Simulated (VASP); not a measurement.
# Zn15Se16 (a cell with a defect) in VASP: single point with PBE

Aim: the single point of Zn15Se16 (a cell with a defect) with PBE.

Program: VASP 6.6.1. These are calculated values, not measurements. Logs are shortened: lines on timing, memory, paths and dates and some standing lists are left out, and cuts for length are marked.

## (1) The cell of the first run

The cell holds a defect, 31 atoms: a = 9.928 Å, b = 9.928 Å, c = 9.928 Å, α = 109.47°, β = 109.47°, γ = 109.47°.

## (2) Single point, PBE (atoms taken out, then relaxed in part)

INCAR reads:

```
PREC = Accurate ; ENCUT = 520
EDIFF = 1E-6 ; ISMEAR = 0
SIGMA = 0.02 ; LREAL = Auto
LASPH = T ; NELM = 100
ALGO = Normal ; ISIF = 2
LWAVE = F ; LCHARG = T
GGA = PE ; LELF = T
LVHAR = T ; NELECT = 278.0
NBANDS = 159
```

KPOINTS reads:

```
Automatic mesh
0
Gamma
  2 2 2
  0.5 0.5 0.5
```

POSCAR reads:

```
Zn15Se16
1.0
   -5.7317611784     -5.7317611784      5.7317611784
    5.7317611784      5.7317611784      5.7317611784
   -5.7317611784      5.7317611784     -5.7317611784
Zn Se
15 16
Direct
    0.2500000000      0.7537361205      0.0112707700
    0.5037361205      0.5000000000      0.0112707700
    0.7500000000      0.5000000000      0.7500000000
    0.4887292300      0.7387292300      0.7424653505
    0.2500000000      0.0000000000      0.7500000000
    0.0112707700      0.5000000000      0.5037361205
    0.7424653505      0.7387292300      0.4887292300
    0.4887292300     -0.0075346495      0.4887292300
    0.2500000000      0.2612707700      0.5037361205
    0.0112707700      0.7537361205      0.2500000000
    0.7500000000      0.0000000000      0.2500000000
    0.5037361205      0.2612707700      0.2500000000
   -0.0037361205      0.0075346495     -0.0037361205
    0.7575346495      0.2462638795     -0.0037361205
   -0.0037361205      0.2462638795      0.7575346495
    0.0116500626      0.2616500626      0.0116500626
    0.2500000000      0.2509861121      0.7519895058
    0.0009861121      0.5000000000      0.7519895058
    0.4990138879      0.2510033937      0.4990138879
    0.2500000000      0.5000000000      0.4883499374
    0.0010033937      0.7490138879      0.4990138879
    0.7519895058      0.2509861121      0.2500000000
    0.4883499374      0.5000000000      0.2500000000
    0.2500000000      0.7383499374      0.2500000000
    0.0009861121      0.0019895058      0.2500000000
    0.7519895058      0.5000000000      0.0009861121
    0.4990138879      0.7490138879      0.0010033937
    0.2500000000      0.0019895058      0.0009861121
    0.7480104942      0.7489966063      0.7480104942
    0.4989966063     -0.0019895058      0.7480104942
    0.7480104942     -0.0019895058      0.4989966063
```

Potentials or basis: VASP PAW PBE potentials, release 64 (Zn, Se).

Started as:

```console
$ cat potpaw_PBE.64/Zn/POTCAR potpaw_PBE.64/Se/POTCAR > POTCAR
$ mpirun -np 1 vasp_std > vasp.out
```

OUTCAR:

```text
PREC = Accurate
   ENCUT = 520
   EDIFF = 1E-6
   ISMEAR = 0
   LREAL = Auto
   LASPH = T
   NELM = 100
   ISIF = 2
   GGA = PE
   NELECT = 278.0

 ion  position               nearest neighbor table
   1  0.250  0.754  0.011-  24 2.43  28 2.50  27 2.52  18 2.52
   2  0.504  0.500  0.011-  23 2.43  26 2.50  27 2.52  17 2.52
   3  0.750  0.500  0.750-  29 2.49  19 2.49  26 2.49  18 2.49
   4  0.489  0.739  0.742-  20 2.43  27 2.50  29 2.52  30 2.52
   5  0.250  0.000  0.750-  30 2.49  21 2.49  28 2.49  17 2.49
   6  0.011  0.500  0.504-  20 2.43  18 2.50  21 2.52  22 2.52
   7  0.742  0.739  0.489-  23 2.43  21 2.50  29 2.52  31 2.52
   8  0.489  0.992  0.489-  24 2.43  19 2.50  30 2.52  31 2.52
   9  0.250  0.261  0.504-  20 2.43  17 2.50  19 2.52  25 2.52
  10  0.011  0.754  0.250-  24 2.43  25 2.50  21 2.52  26 2.52
  11  0.750  0.000  0.250-  31 2.49  27 2.49  22 2.49  25 2.49
  12  0.504  0.261  0.250-  23 2.43  22 2.50  19 2.52  28 2.52
  13  0.996  0.008  0.996-  16 2.43  29 2.50  28 2.52  25 2.52
  14  0.758  0.246  0.996-  16 2.43  30 2.50  26 2.52  22 2.52
  15  0.996  0.246  0.758-  16 2.43  31 2.50  18 2.52  17 2.52
  16  0.012  0.262  0.012-  13 2.43  14 2.43  15 2.43
  17  0.250  0.251  0.752-   5 2.49   9 2.50   2 2.52  15 2.52
  18  0.001  0.500  0.752-   3 2.49   6 2.50   1 2.52  15 2.52
  19  0.499  0.251  0.499-   3 2.49   8 2.50  12 2.52   9 2.52
  20  0.250  0.500  0.488-   4 2.43   6 2.43   9 2.43
  21  0.001  0.749  0.499-   5 2.49   7 2.50  10 2.52   6 2.52
  22  0.752  0.251  0.250-  11 2.49  12 2.50   6 2.52  14 2.52
  23  0.488  0.500  0.250-   2 2.43   7 2.43  12 2.43
  24  0.250  0.738  0.250-   1 2.43   8 2.43  10 2.43
  25  0.001  0.002  0.250-  11 2.49  10 2.50   9 2.52  13 2.52
  26  0.752  0.500  0.001-   3 2.49   2 2.50  10 2.52  14 2.52
  27  0.499  0.749  0.001-  11 2.49   4 2.50   1 2.52   2 2.52
  28  0.250  0.002  0.001-   5 2.49   1 2.50  12 2.52  13 2.52
  29  0.748  0.749  0.748-   3 2.49  13 2.50   7 2.52   4 2.52
  30  0.499  0.998  0.748-   5 2.49  14 2.50   8 2.52   4 2.52
  31  0.748  0.998  0.499-  11 2.49  15 2.50   7 2.52   8 2.52

  LATTYP: Found a body centered cubic cell.
 ALAT       =    11.4635223568

  Lattice vectors:

 A1 = (  -5.7317611784,  -5.7317611784,   5.7317611784)
 A2 = (   5.7317611784,   5.7317611784,   5.7317611784)
 A3 = (  -5.7317611784,   5.7317611784,  -5.7317611784)

Analysis of symmetry for initial positions (statically):
=====================================================================
 Subroutine PRICEL returns:
 Original cell was already a primitive cell.

 Routine SETGRP: Setting up the symmetry group for a
 body centered cubic supercell.

 Subroutine GETGRP returns: Found 24 space group operations
[... 170 lines left out ...]
   EFERMI_NEDOS =   21; number of points for ismear=-14 and -15
   IALGO  =     38    algorithm
   IMIX   =      4    mixing-type and parameters
     AMIX     =   0.40;   BMIX     =  1.00
     AMIX_MAG =   1.60;   BMIX_MAG =  1.00
  volume/ion in A,a.u.               =      24.30       163.97
  Fermi-wavevector in a.u.,A,eV,Ry     =   1.174307  2.219119 18.762395  1.378997
  Thomas-Fermi vector in A             =   2.310706
   LORBIT       =      0    0 simple, 1 ext, 2 COOP (PROOUT), +10 PAW based schemes
   GGA     = PE    functional components
   LHFCALC =     F    Hartree Fock is set to
   AEXX    =    0.0000 exact exchange contribution
   IVDW    =     0    specifies the selected vdW correction
   LEPSILON=     F    determine dielectric tensor
   LRPA    =     F    only Hartree local field effects (RPA)
 non-spin polarized calculation
 Gauss-broadening in eV      SIGMA  =   0.02
  energy-cutoff  :      520.00
  volume of cell :      753.22
 maximum number of plane-waves:     20329
 NGX is ok and might be reduce to    80

 number of electron     277.9999938 magnetization

 Free energy of the ion-electron system (eV)
  ---------------------------------------------------
  ext. energy  EPLUGINS =         0.00000000
  ---------------------------------------------------
  free energy    TOTEN  =       -89.96577241 eV

  energy without entropy =      -89.96577241  energy(sigma->0) =      -89.96577241

 E-fermi :   1.1865     XC(G=0):  -9.1011

 val. band max:        1.0785487293   @ k =   0.2500   0.2500   0.2500
 cond. band min:       3.8051862054   @ k =  -0.2500   0.2500   0.2500
 fundamental gap:      2.7266374761
 Fermi energy:         1.1864635300

 k-point     1 :       0.2500    0.2500    0.2500
  band No.  band energies     occupation
      1     -11.5246      2.00000
      2     -11.5246      2.00000
      3     -11.5246      2.00000
      4     -11.3631      2.00000
      5     -11.0494      2.00000
      6     -11.0494      2.00000
[... 143 lines left out ...]
    150       4.8582      0.00000
    151       4.8582      0.00000

 k-point     2 :      -0.2500    0.2500    0.2500
  band No.  band energies     occupation
      1     -11.6990      2.00000
      2     -11.3691      2.00000
      3     -11.3128      2.00000
      4     -11.3128      2.00000
      5     -11.2760      2.00000
      6     -11.1375      2.00000
[... 143 lines left out ...]
    150       5.2131      0.00000
    151       5.2131      0.00000
 [bands above 151 left out]

------------------------ aborting loop because EDIFF is reached ----------------------------------------

  FORCE on cell =-STRESS in cart. coord.  units (eV):
  Direction    XX          YY          ZZ          XY          YZ          ZX
  --------------------------------------------------------------------------------------
  -------------------------------------------------------------------------------------
  Total       12.1067808     12.1067808     12.1067808      0.0000000      0.0000000      0.0000000
  in kB       25.7522400     25.7522400     25.7522400      0.0000000      0.0000000      0.0000000
  external PRESSURE =      25.7522400 kB  Pullay stress =       0.0000000 kB

 VOLUME and BASIS-vectors are now :
 -----------------------------------------------------------------------------
  energy-cutoff  :      520.00
  volume of cell :      753.22
      direct lattice vectors                 reciprocal lattice vectors
    -5.731761178 -5.731761178  5.731761178    -0.087233223  0.000000000  0.087233223
     5.731761178  5.731761178  5.731761178     0.000000000  0.087233223  0.087233223
    -5.731761178  5.731761178 -5.731761178    -0.087233223  0.087233223  0.000000000

 POSITION                                       TOTAL-FORCE (eV/Angst)
 -----------------------------------------------------------------------------------
      2.82269      2.95190      5.68857         0.011019      0.001118      0.011019
     -0.08602      0.04319      5.68857        -0.001118     -0.011019      0.011019
     -5.73176      2.86588      2.86588        -0.000000     -0.000000      0.000000
     -2.82269      5.68857      2.77986        -0.011019      0.011019     -0.001118
     -5.73176      2.86588     -2.86588        -0.000000     -0.000000      0.000000
     -0.08602      5.68857      0.04319        -0.001118      0.011019     -0.011019
[... 23 lines left out ...]
     -1.42719      7.14765      4.29307        -0.002676     -0.007576      0.002676
     -1.42719      4.29307      7.14765        -0.002676      0.002676     -0.007576
 -----------------------------------------------------------------------------------
    total drift:                               -0.000001      0.000001     -0.000013

  FREE ENERGIE OF THE ION-ELECTRON SYSTEM (eV)
  ---------------------------------------------------
  free  energy   TOTEN  =       -89.9657724089 eV

  energy  without entropy=      -89.9657724089  energy(sigma->0) =      -89.96577241
```

OSZICAR:

```text
N       E                     dE             d eps       ncg     rms          rms(c)
DAV:   1     0.258908481759E+04    0.25891E+04   -0.12081E+05   636   0.197E+03
DAV:   2     0.388232063216E+03   -0.22009E+04   -0.21458E+04   636   0.488E+02
DAV:   3    -0.585982131640E+02   -0.44683E+03   -0.43284E+03   683   0.187E+02
DAV:   4    -0.945473143204E+02   -0.35949E+02   -0.35664E+02   720   0.511E+01
DAV:   5    -0.952718470510E+02   -0.72453E+00   -0.72045E+00   704   0.708E+00    0.179E+01
DAV:   6    -0.898907084769E+02    0.53811E+01   -0.11872E+01   880   0.349E+01    0.137E+01
DAV:   7    -0.900319510203E+02   -0.14124E+00   -0.11815E+01   720   0.720E+00    0.512E+00
DAV:   8    -0.899627274244E+02    0.69224E-01   -0.11405E+00   800   0.697E+00    0.187E+00
DAV:   9    -0.899631298508E+02   -0.40243E-03   -0.18511E-01   792   0.455E+00    0.449E-01
DAV:  10    -0.899638396432E+02   -0.70979E-03   -0.18893E-02   720   0.170E+00    0.251E-01
DAV:  11    -0.899648905829E+02   -0.10509E-02   -0.51480E-03   760   0.645E-01    0.115E-01
DAV:  12    -0.899657537651E+02   -0.86318E-03   -0.34813E-03   672   0.263E-01    0.515E-02
DAV:  13    -0.899657606264E+02   -0.68614E-05   -0.18261E-04   776   0.880E-02    0.203E-02
DAV:  14    -0.899657704566E+02   -0.98302E-05   -0.82249E-05   792   0.104E-01    0.929E-03
DAV:  15    -0.899657718278E+02   -0.13712E-05   -0.18250E-05   704   0.145E-02    0.639E-03
DAV:  16    -0.899657724089E+02   -0.58110E-06   -0.23236E-06   424   0.135E-02
   1 F= -.89965772E+02 E0= -.89965772E+02  d E =-.192065E-14
```

stdout:

```text
POSCAR found type information on POSCAR ZnSe
 POSCAR found :  2 types and      31 ions
 scaLAPACK will be used
 LDA part: xc-table for (Slater+PW92), standard interpolation
 POSCAR, INCAR and KPOINTS ok, starting setup
 FFT: planning ... GRIDC
 FFT: planning ... GRID_SOFT
 FFT: planning ... GRID
 WAVECAR not read
 entering main loop
 the old and the new charge density differ
 old charge density:   276.00000 new  277.99999
    0.179E+01
```

Run time: 25 min. Hardware: 1 thread of Intel Xeon 8259CL, shared host; peak memory 1 GiB.

Results:

```yaml
Free_energy: -89.9658 eV
Largest_force: 0.019 eV/Å
```

Forces on the atoms (eV/Å):
```
Zn   0.011  0.001  0.011
Zn  -0.001 -0.011  0.011
Zn   0.000  0.000  0.000
Zn  -0.011  0.011 -0.001
Zn   0.000  0.000  0.000
Zn  -0.001  0.011 -0.011
Zn  -0.011 -0.001  0.011
Zn   0.001  0.011  0.011
Zn  -0.011  0.001 -0.011
Zn   0.011  0.011  0.001
Zn   0.000  0.000  0.000
Zn  -0.011 -0.011  0.001
Zn   0.001 -0.011 -0.011
Zn   0.011 -0.001 -0.011
Zn   0.011 -0.011 -0.001
Se  -0.011  0.011  0.011
Se   0.003  0.008  0.003
Se  -0.008 -0.003  0.003
Se   0.008 -0.003 -0.003
Se   0.011 -0.011  0.011
Se   0.003 -0.008 -0.003
Se   0.003  0.003  0.008
Se   0.011  0.011 -0.011
Se  -0.011 -0.011 -0.011
Se  -0.003 -0.003  0.008
Se  -0.008  0.003 -0.003
Se   0.003 -0.003 -0.008
Se  -0.003  0.008 -0.003
Se   0.008  0.003  0.003
Se  -0.003 -0.008  0.003
Se  -0.003  0.003 -0.008
```

Caveat: the cell carries a net charge on a neutralising background, which shifts energy and pressure; the cell differs from its parent crystal (atoms taken out, then relaxed in part); the cell is charged against a uniform background, so pressure and absolute levels hang on convention.
